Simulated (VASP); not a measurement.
Write the native input for VASP 6.6.1 that does the following.

```
Task                   : single point
Functional             : PBE
Potentials or basis    : VASP PAW PBE potentials, release 64 (Bi_d, O)
Cutoff                 : 600 eV
k mesh                 : 5 × 5 × 5
Occupations            : gaussian, width 0.2 eV
Spin                   : no spin polarisation
Dipole correction      : no
Further INCAR settings : ALGO = Normal; EDIFF = 1e-06; NBANDS = 34
```

The structure of Bi3O lies in POSCAR:

```
Bi3O
1.0
   -3.0440234626      3.0440234626      3.0440234626
    3.0440234626     -3.0440234626      3.0440234626
    3.0440234626      3.0440234626     -3.0440234626
Bi O
3 1
Direct
    0.0000000000      0.5000000000      0.5000000000
    0.5000000000      0.0000000000      0.5000000000
    0.5000000000      0.5000000000      0.0000000000
    0.0000000000      0.0000000000      0.0000000000
```

The cell was generated, and may not be a known phase.

These files were run (other wordings do the same):

INCAR

```
SYSTEM = Bi3O
PREC = Accurate
ENCUT = 600
EDIFF = 1E-6
ISMEAR = 0
SIGMA = 0.2
LREAL = .FALSE.
LASPH = .TRUE.
NELM = 120
ALGO = Normal
ISIF = 2
LWAVE = .FALSE.
LCHARG = .FALSE.
GGA = PE
NBANDS = 34
GGA_COMPAT = .FALSE.
```

KPOINTS

```
Automatic mesh
0
G
  5 5 5
  0 0 0
```

Potentials or basis: VASP PAW PBE potentials, release 64 (Bi_d, O).

Command:

```bash
$ cat potpaw_PBE.64/Bi_d/POTCAR potpaw_PBE.64/O/POTCAR > POTCAR
$ mpirun -np 1 vasp_std > vasp.out
```

Results of the run:

```
Pressure               : -0.1 GPa
Band gap on the k mesh : zero (an odd number of electrons rules out a gap without spin polarisation)
```

Caveat: spin-orbit coupling is left out, which moves the levels of the heavy elements.

Wall time 66 s on 1 thread of Intel(R) Xeon(R) Processor (Emerald Rapids), on a shared host, peak memory 0.26 GiB.
